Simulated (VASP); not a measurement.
# TaF4 (P4/mmm) in VASP: notebook, part 2 of 2

VASP 6.6.1.

## 4. Single point, PBE (atoms taken out)

File INCAR:

```
ALGO = Normal ; EDIFF = 1E-6
ENCUT = 600 ; GGA = PE
GGA_COMPAT = F ; ISIF = 2
ISMEAR = 0 ; LASPH = T
LCHARG = T ; LELF = T
LREAL = F ; LVHAR = T
LWAVE = F ; NBANDS = 28
NELM = 120 ; PREC = Accurate
SIGMA = 0.1
```

File KPOINTS:

```
k-points
0
Gamma
  4 4 4
```

File POSCAR:

```
TaF4
1.0
    4.2063901000      0.0000000000      0.0000000000
    0.0000000000      4.2063901000      0.0000000000
    0.0000000000      0.0000000000      5.9487339200
Ta F
1 4
Direct
    0.0000000000      0.0000000000      0.0000000000
    0.5000000000      0.0000000000      0.2500000000
    0.0000000000      0.5000000000      0.7500000000
    0.5000000000      0.0000000000      0.7500000000
    0.0000000000      0.5000000000      0.2500000000
```

Potentials or basis: VASP PAW PBE potentials, release 64 (Ta_pv, F).

Started as:

```
cat potpaw_PBE.64/Ta_pv/POTCAR potpaw_PBE.64/F/POTCAR > POTCAR
mpirun -np 1 vasp_std > vasp.out
```

OUTCAR:

```text
EDIFF = 1E-6
   ENCUT = 600
   GGA = PE
   ISIF = 2
   ISMEAR = 0
   LASPH = T
   LREAL = F
   NELM = 120
   PREC = Accurate

 ion  position               nearest neighbor table
   1  0.000  0.000  0.000-   2 2.58   3 2.58   4 2.58   5 2.58   3 2.58   5 2.58   2 2.58   4 2.58

   2  0.500  0.000  0.250-   1 2.58   1 2.58
   3  0.000  0.500  0.750-   1 2.58   1 2.58
   4  0.500  0.000  0.750-   1 2.58   1 2.58
   5  0.000  0.500  0.250-   1 2.58   1 2.58

  LATTYP: Found a simple tetragonal cell.
 ALAT       =     4.2063901000
 C/A-ratio  =     1.4142135605

  Lattice vectors:

 A1 = (   4.2063901000,   0.0000000000,   0.0000000000)
 A2 = (   0.0000000000,   4.2063901000,   0.0000000000)
 A3 = (   0.0000000000,   0.0000000000,   5.9487339200)

Analysis of symmetry for initial positions (statically):
=====================================================================
 Subroutine PRICEL returns:
 Original cell was already a primitive cell.

 Routine SETGRP: Setting up the symmetry group for a
 simple tetragonal supercell.
[... 166 lines left out ...]

 E-fermi :  -1.9733     XC(G=0):  -7.7007

 val. band max:       -1.9737197928   @ k =   0.2500   0.0000   0.0000
 cond. band min:      -1.9532279345   @ k =   0.2500   0.0000   0.2500
 fundamental gap:      0.0204918584
 Fermi energy:        -1.9733074779

 k-point     1 :       0.0000    0.0000    0.0000
  band No.  band energies     occupation
      1     -39.6301      2.00000
      2     -39.6301      2.00000
      3     -39.5686      2.00000
      4     -23.9785      2.00000
      5     -23.7694      2.00000
      6     -23.6817      2.00000
[... 547 lines left out ...]
     27       5.8590      0.00000
     28       7.1996      0.00000

------------------------ aborting loop because EDIFF is reached ----------------------------------------

  FORCE on cell =-STRESS in cart. coord.  units (eV):
  Direction    XX          YY          ZZ          XY          YZ          ZX
  --------------------------------------------------------------------------------------
  -------------------------------------------------------------------------------------
  Total      -16.0263569    -16.0263569    -17.6218315      0.0000000     -0.0000000      0.0000000
  in kB     -243.9505233   -243.9505233   -268.2365718      0.0000000     -0.0000000      0.0000000
  external PRESSURE =    -252.0458728 kB  Pullay stress =       0.0000000 kB

 VOLUME and BASIS-vectors are now :
 -----------------------------------------------------------------------------
  energy-cutoff  :      600.00
  volume of cell :      105.26
      direct lattice vectors                 reciprocal lattice vectors
     4.206390100  0.000000000  0.000000000     0.237733538  0.000000000  0.000000000
     0.000000000  4.206390100  0.000000000     0.000000000  0.237733538  0.000000000
     0.000000000  0.000000000  5.948733920     0.000000000  0.000000000  0.168102997

 POSITION                                       TOTAL-FORCE (eV/Angst)
 -----------------------------------------------------------------------------------
      0.00000      0.00000      0.00000        -0.000000     -0.000000      0.000000
      2.10320      0.00000      1.48718        -0.000000     -0.000000     -3.009643
      0.00000      2.10320      4.46155         0.000000      0.000000      3.009643
      2.10320      0.00000      4.46155        -0.000000     -0.000000      3.009643
      0.00000      2.10320      1.48718        -0.000000      0.000000     -3.009643
 -----------------------------------------------------------------------------------
    total drift:                                0.000000      0.000000      0.000000

  FREE ENERGIE OF THE ION-ELECTRON SYSTEM (eV)
  ---------------------------------------------------
  free  energy   TOTEN  =       -26.2647389211 eV

  energy  without entropy=      -26.1991377217  energy(sigma->0) =      -26.23193832
```

It took 62 s on 1 thread of Intel Xeon (Emerald Rapids), shared host; peak memory 0.26 GiB.

What came out:

| Property | Result |
| --- | --- |
| Free energy | -26.2647 eV |
| Pressure | -25.2 GPa |
| Largest force | 3.010 eV/Å |
| Band gap on the k mesh | zero (an odd number of electrons rules out a gap without spin polarisation) |

Forces on the atoms (eV/Å):
```
Ta   0.000  0.000  0.000
F    0.000  0.000 -3.010
F    0.000  0.000  3.010
F    0.000  0.000  3.010
F    0.000  0.000 -3.010
```

Caveat: the k points lie up to 0.37 Å⁻¹ apart, too coarse for converged energies and pressures of a metal; the cell differs from its parent crystal (atoms taken out); spin-orbit coupling is left out, which moves the levels of the heavy elements; an odd number of electrons without spin polarisation forces a metal; a magnetic or distorted state may lie lower.

## 5. Overview

| task | potentials or basis | spin | cell | k mesh | cutoff (eV) | smearing | gap on the mesh (eV) | pressure (GPa) | moment (μB) | largest force (eV/Å) |
| --- | --- | --- | --- | --- | --- | --- | --- | --- | --- | --- |
| relaxation of cell and atoms | VASP PAW PBE potentials, release 64 (Ta_sv_GW, F) | collinear | relaxed from a = 3.552, b = 3.552, c = 6.230 Å, 5 atoms, atomic positions A | 6 × 6 × 4 | 700 | gaussian 0.1 eV | none | 0.0 | 1.00 | - |
| single point | VASP PAW PBE potentials, release 64 (Ta_pv, F) | collinear | a = 3.554, b = 3.554, c = 12.355 Å, 10 atoms, atomic positions B | 6 × 6 × 2 | 520 | gaussian 0.2 eV | none | 0.2 | 2.00 | 0.05 |
| single point | VASP PAW PBE potentials, release 64 (Ta_pv, F) | off | a = 4.206, b = 4.206, c = 5.949 Å, 5 atoms, atomic positions C | 4 × 4 × 4 | 600 | gaussian 0.1 eV | none | -25.2 | - | 3.01 |

Alike in all rows: level PBE.

Caveats: some runs use coarse meshes; spin-orbit coupling is left out, which moves the levels of the heavy elements; an odd number of electrons without spin polarisation forces a metal (at least some runs); a magnetic or distorted state may lie lower (at least some runs).

Absolute energies hang on the potentials; compare differences alone.

The gap in the log of VASP goes by the Fermi energy; the results here count the filled bands.